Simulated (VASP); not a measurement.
# K (Fm-3m) in VASP: relaxation of cell and atoms with r2SCAN

Aim: the relaxation of cell and atoms of K with r2SCAN.

Everything below comes from runs of VASP 6.6.1. Logs are shortened: lines on timing, memory, paths and dates and some standing lists are left out, and cuts for length are marked.

## (1) The cell of the first run

It takes space group Fm-3m (No. 225, cubic). Conventional cell: a = 6.732 Å, b = 6.732 Å, c = 6.732 Å, α = 90.00°, β = 90.00°, γ = 90.00°.

## (2) Relaxation of cell and atoms, r2SCAN

Input file POSCAR:

```
K
1.0
    0.0000000000      3.3658369199      3.3658369199
    3.3658369199      0.0000000000      3.3658369199
    3.3658369199      3.3658369199      0.0000000000
K
1
Direct
    0.0000000000      0.0000000000      0.0000000000
```

Input file INCAR.step1:

```
PREC = Accurate ; ENCUT = 600
ISMEAR = 0 ; SIGMA = 0.1
LREAL = False ; LASPH = True
NELM = 80 ; GGA = PE
ALGO = Normal ; EDIFF = 1E-4
LWAVE = True ; LCHARG = False
```

Input file INCAR.step2:

```
PREC = Accurate ; ENCUT = 600
EDIFF = 1E-7 ; ISMEAR = 0
SIGMA = 0.1 ; LREAL = False
LASPH = True ; NELM = 80
ALGO = Normal ; ISIF = 3
LWAVE = False ; LCHARG = False
METAGGA = R2SCAN ; LMIXTAU = True
IBRION = 2 ; NSW = 80
EDIFFG = -0.01 ; ISTART = 1
```

Input file KPOINTS:

```
regular mesh
0
Gamma
  12 12 12
```

Potentials or basis: VASP PAW PBE potentials, release 64 (K_sv).

The run is started by

```
cat potpaw_PBE.64/K_sv/POTCAR > POTCAR
cp INCAR.step1 INCAR
mpirun -np 1 vasp_std > vasp.out
cp INCAR.step2 INCAR
mpirun -np 1 vasp_std > vasp.out
```

OUTCAR:

```text
PREC = Accurate
   ENCUT = 600
   EDIFF = 1E-7
   ISMEAR = 0
   LREAL = False
   LASPH = True
   NELM = 80
   ISIF = 3
   METAGGA = R2SCAN
   IBRION = 2
   NSW = 80
   EDIFFG = -0.01
   ISTART = 1

 ion  position               nearest neighbor table
   1  0.000  0.000  0.000-

  LATTYP: Found a face centered cubic cell.
 ALAT       =     6.7316738398

  Lattice vectors:

 A1 = (   0.0000000000,   3.3658369199,   3.3658369199)
 A2 = (   3.3658369199,   0.0000000000,   3.3658369199)
 A3 = (   3.3658369199,   3.3658369199,   0.0000000000)

Analysis of symmetry for initial positions (statically):
=====================================================================
 Subroutine PRICEL returns:
 Original cell was already a primitive cell.

 Routine SETGRP: Setting up the symmetry group for a
 face centered cubic supercell.

 Subroutine GETGRP returns: Found 48 space group operations
 (whereof 48 operations were pure point group operations)
 out of a pool of 48 trial point group operations.

The static configuration has the point symmetry O_h .

Analysis of symmetry for dynamics (positions and initial velocities):
=====================================================================
 Subroutine PRICEL returns:
 Original cell was already a primitive cell.

 Routine SETGRP: Setting up the symmetry group for a
 face centered cubic supercell.

 Subroutine GETGRP returns: Found 48 space group operations
 (whereof 48 operations were pure point group operations)
 out of a pool of 48 trial point group operations.

The dynamic configuration has the point symmetry O_h .

 Subroutine INISYM returns: Found 48 space group operations
 (whereof 48 operations are pure point group operations),
 and found     1 'primitive' translations

----------------------------------------------------------------------------------------

                                     Primitive cell

  volume of cell :      76.2622

  direct lattice vectors                    reciprocal lattice vectors
     0.000000000  3.365836920  3.365836920    -0.148551463  0.148551463  0.148551463
     3.365836920  0.000000000  3.365836920     0.148551463 -0.148551463  0.148551463
     3.365836920  3.365836920  0.000000000     0.148551463  0.148551463 -0.148551463

  length of vectors
     4.760012221  4.760012221  4.760012221     0.257298682  0.257298682  0.257298682

  position of ions in fractional coordinates (direct lattice)
     0.000000000  0.000000000  0.000000000

  ion indices of the primitive-cell ions
   primitive index   ion index
                 1           1

----------------------------------------------------------------------------------------

 KPOINTS: regular mesh

Automatic generation of k-mesh.
 Grid dimensions read from file:
 generate k-points for:   12   12   12

 Generating k-lattice:

  Cartesian coordinates                     Fractional coordinates (reciprocal lattice)
    -0.012379289  0.012379289  0.012379289     0.083333333  0.000000000  0.000000000
     0.012379289 -0.012379289  0.012379289     0.000000000  0.083333333  0.000000000
     0.012379289  0.012379289 -0.012379289     0.000000000  0.000000000  0.083333333

  Length of vectors
     0.021441557  0.021441557  0.021441557

  Shift w.r.t. Gamma in fractional coordinates (k-lattice)
     0.000000000  0.000000000  0.000000000

 Subroutine IBZKPT returns following result:
 ===========================================

 Found     72 irreducible k-points:

 Following reciprocal coordinates:
            Coordinates               Weight
  0.000000  0.000000  0.000000      1.000000
  0.083333  0.000000  0.000000      8.000000
  0.166667  0.000000  0.000000      8.000000
  0.250000  0.000000  0.000000      8.000000
  0.333333  0.000000  0.000000      8.000000
  0.416667  0.000000  0.000000      8.000000
[... 16 lines left out ...]
  0.500000  0.166667  0.000000     24.000000
 -0.416667  0.166667  0.000000     24.000000
 [... further k-points ...]
   k-points           NKPTS =     72   k-points in BZ     NKDIM =     72   number of bands    NBANDS=      8
   number of dos      NEDOS =    301   number of ions     NIONS =      1
   total plane-waves  NPLWV =  64000
   dimension x,y,z NGX =    40 NGY =   40 NGZ =   40
   dimension x,y,z NGXF=    80 NGYF=   80 NGZF=   80
   ions per type =               1
   NGX,Y,Z   is equivalent  to a cutoff of  13.97, 13.97, 13.97 a.u.
   NGXF,Y,Z  is equivalent  to a cutoff of  27.94, 27.94, 27.94 a.u.
 SYSTEM =  unknown system
   PREC   = accura    normal or accurate (medium, high low for compatibility)
   ISTART =      1    job   : 0-new  1-cont  2-samecut
   ICHARG =      0    charge: 1-file 2-atom 10-const
   ISPIN  =      1    spin polarized calculation?
   LNONCOLLINEAR =      F non collinear calculations
   LSORBIT =      F    spin-orbit coupling
   LASPH  =      T    aspherical Exc in radial PAW
   ENCUT  =  600.0 eV  44.10 Ry    6.64 a.u.   9.51  9.51  9.51*2*pi/ulx,y,z
   NELM   =     80;   NELMIN=  2; NELMDL=  0     # of ELM steps
   EDIFF  = 0.1E-06   stopping-criterion for ELM
   LREAL  =      F    real-space projection
   EDIFFG = -.1E-01   stopping-criterion for IOM
   NSW    =     80    number of steps for IOM
   IBRION =      2    ionic relax: 0-MD 1-quasi-New 2-CG
   NFREE  =      1    steps in history (QN), initial steepest desc. (CG)
   ISIF   =      3    stress and relaxation
   ISYM   =      2    0-nonsym 1-usesym 2-fastsym
   POTIM  = 0.5000    time-step for ionic-motion
   TEBEG  =    0.0;   TEEND  =   0.0 temperature during run
   PSTRESS=    0.0 pullay stress
   NELECT =       9.0000    total number of electrons
   NUPDOWN=      -1.0000    fix difference up-down
   EMIN   =  10.00;   EMAX   =-10.00  energy-range for DOS
   EFERMI =   0.00;   METHOD = LEGACY
   ISMEAR =     0;   SIGMA  =   0.10  broadening in eV -4-tet -1-fermi 0-gaus
   EFERMI_NEDOS =   21; number of points for ismear=-14 and -15
   IALGO  =     38    algorithm
   IMIX   =      4    mixing-type and parameters
     AMIX     =   0.40;   BMIX     =  1.00
     AMIX_MAG =   1.60;   BMIX_MAG =  1.00
  volume/ion in A,a.u.               =      76.26       514.64
  Fermi-wavevector in a.u.,A,eV,Ry     =   0.803007  1.517463  8.773309  0.644820
  Thomas-Fermi vector in A             =   1.910792
   LORBIT       =      0    0 simple, 1 ext, 2 COOP (PROOUT), +10 PAW based schemes
   METAGGA = R2SCAN    functional components
   LHFCALC =     F    Hartree Fock is set to
   AEXX    =    0.0000 exact exchange contribution
   IVDW    =     0    specifies the selected vdW correction
   LEPSILON=     F    determine dielectric tensor
   LRPA    =     F    only Hartree local field effects (RPA)
 conjugate gradient relaxation of ions
 non-spin polarized calculation
 Gauss-broadening in eV      SIGMA  =   0.10
  energy-cutoff  :      600.00
  volume of cell :       76.26
 maximum number of plane-waves:      2637
 NGX is ok and might be reduce to    40
   NGX = 19   NGY = 19   NGZ = 19

 number of electron       9.0000000 magnetization

 Free energy of the ion-electron system (eV)
  ---------------------------------------------------
  ext. energy  EPLUGINS =         0.00000000
  ---------------------------------------------------
  free energy    TOTEN  =        -6.01503830 eV

  energy without entropy =       -6.01146963  energy(sigma->0) =       -6.01325397

 E-fermi :  -0.1648     XC(G=0):  -5.8201

 val. band max:       -0.2271491622   @ k =   0.5000   0.2500   0.0833
 cond. band min:      -0.1338151166   @ k =  -0.4167   0.0833   0.0000
 fundamental gap:      0.0933340456
 Fermi energy:        -0.1647614439

 k-point     1 :       0.0000    0.0000    0.0000
  band No.  band energies     occupation
      1     -33.8173      2.00000
      2     -16.4920      2.00000
      3     -16.4920      2.00000
      4     -16.4920      2.00000
      5      -2.4000      2.00000
      6       4.4774      0.00000
      7       4.4774      0.00000
      8       4.4774      0.00000

 k-point     2 :       0.0833    0.0000    0.0000
  band No.  band energies     occupation
      1     -33.8171      2.00000
      2     -16.4961      2.00000
      3     -16.4925      2.00000
      4     -16.4925      2.00000
      5      -2.3153      2.00000
      6       4.2106      0.00000
      7       4.5095      0.00000
      8       4.5095      0.00000

 k-point     3 :       0.1667    0.0000    0.0000
  band No.  band energies     occupation
      1     -33.8165      2.00000
      2     -16.5073      2.00000
      3     -16.4940      2.00000
      4     -16.4940      2.00000
      5      -2.0645      2.00000
      6       3.5907      0.00000
      7       4.5626      0.00000
      8       4.5626      0.00000

 k-point     4 :       0.2500    0.0000    0.0000
  band No.  band energies     occupation
      1     -33.8156      2.00000
      2     -16.5225      2.00000
      3     -16.4961      2.00000
      4     -16.4961      2.00000
      5      -1.6572      2.00000
      6       2.8216      0.00000
      7       4.5249      0.00000
      8       4.5249      0.00000

 k-point     5 :       0.3333    0.0000    0.0000
  band No.  band energies     occupation
      1     -33.8148      2.00000
      2     -16.5375      2.00000
      3     -16.4982      2.00000
      4     -16.4982      2.00000
      5      -1.1091      2.00000
      6       1.9891      0.00000
      7       4.3945      0.00000
      8       4.3945      0.00000
[... 177 lines left out ...]
 k-point    22 :       0.4167    0.1667    0.0000
  band No.  band energies     occupation
      1     -33.8141      2.00000
      2     -16.5398      2.00000
      3     -16.5059      2.00000
      4     -16.5036      2.00000
      5      -0.6334      2.00000
      6       1.8668      0.00000
      7       3.5509      0.00000
      8       4.4401      0.00000

 k-point    23 :       0.5000    0.1667    0.0000
  band No.  band energies     occupation
      1     -33.8137      2.00000
      2     -16.5463      2.00000
      3     -16.5091      2.00000
      4     -16.5037      2.00000
      5       0.0506      0.00232
      6       1.0751      0.00000
      7       3.4017      0.00000
      8       4.3848      0.00000

 k-point    24 :      -0.4167    0.1667    0.0000
  band No.  band energies     occupation
      1     -33.8136      2.00000
      2     -16.5468      2.00000
      3     -16.5111      2.00000
      4     -16.5025      2.00000
      5       0.2920      0.00000
      6       0.8232      0.00000
      7       3.3152      0.00000
      8       4.3923      0.00000

 [... further k-points ...]
[... 5 lines left out ...]
  --------------------------------------------------------------------------------------
  -------------------------------------------------------------------------------------
  Total        0.0099111      0.0099111      0.0099111      0.0000000      0.0000000     -0.0000000
  in kB        0.2082204      0.2082204      0.2082204      0.0000000      0.0000000     -0.0000000
  external PRESSURE =       0.2082204 kB  Pullay stress =       0.0000000 kB

 VOLUME and BASIS-vectors are now :
 -----------------------------------------------------------------------------
  energy-cutoff  :      600.00
  volume of cell :       76.26
      direct lattice vectors                 reciprocal lattice vectors
     0.000000000  3.365836920  3.365836920    -0.148551463  0.148551463  0.148551463
     3.365836920  0.000000000  3.365836920     0.148551463 -0.148551463  0.148551463
     3.365836920  3.365836920  0.000000000     0.148551463  0.148551463 -0.148551463

 POSITION                                       TOTAL-FORCE (eV/Angst)
 -----------------------------------------------------------------------------------
      0.00000      0.00000      0.00000        -0.000000     -0.000000      0.000000
 -----------------------------------------------------------------------------------
    total drift:                               -0.000000      0.000000     -0.000000

  FREE ENERGIE OF THE ION-ELECTRON SYSTEM (eV)
  ---------------------------------------------------
  free  energy   TOTEN  =        -6.0150383008 eV

  energy  without entropy=       -6.0114696311  energy(sigma->0) =       -6.01325397

 reached required accuracy - stopping structural energy minimisation
```

It took 3.6 min on 1 thread of Intel Xeon 6975P-C, shared host; peak memory 0.28 GiB.

What came out:

```yaml
Free_energy: -6.0150 eV
Pressure_after_relaxing: 0.0 GPa
```

Final structure:
```cif
data_structure
_symmetry_space_group_name_H-M 'P 1'
_symmetry_Int_Tables_number 1
_cell_length_a 4.7600
_cell_length_b 4.7600
_cell_length_c 4.7600
_cell_angle_alpha 60.000
_cell_angle_beta 60.000
_cell_angle_gamma 60.000
_cell_volume 76.26
loop_
_atom_site_label
_atom_site_type_symbol
_atom_site_fract_x
_atom_site_fract_y
_atom_site_fract_z
_atom_site_occupancy
K1 K 0.00000 0.00000 0.00000 1
```

Caveat: the relaxation stopped at its first step, so nothing moved; the PAW data sets were made with another functional, which shifts forces and pressure a little.
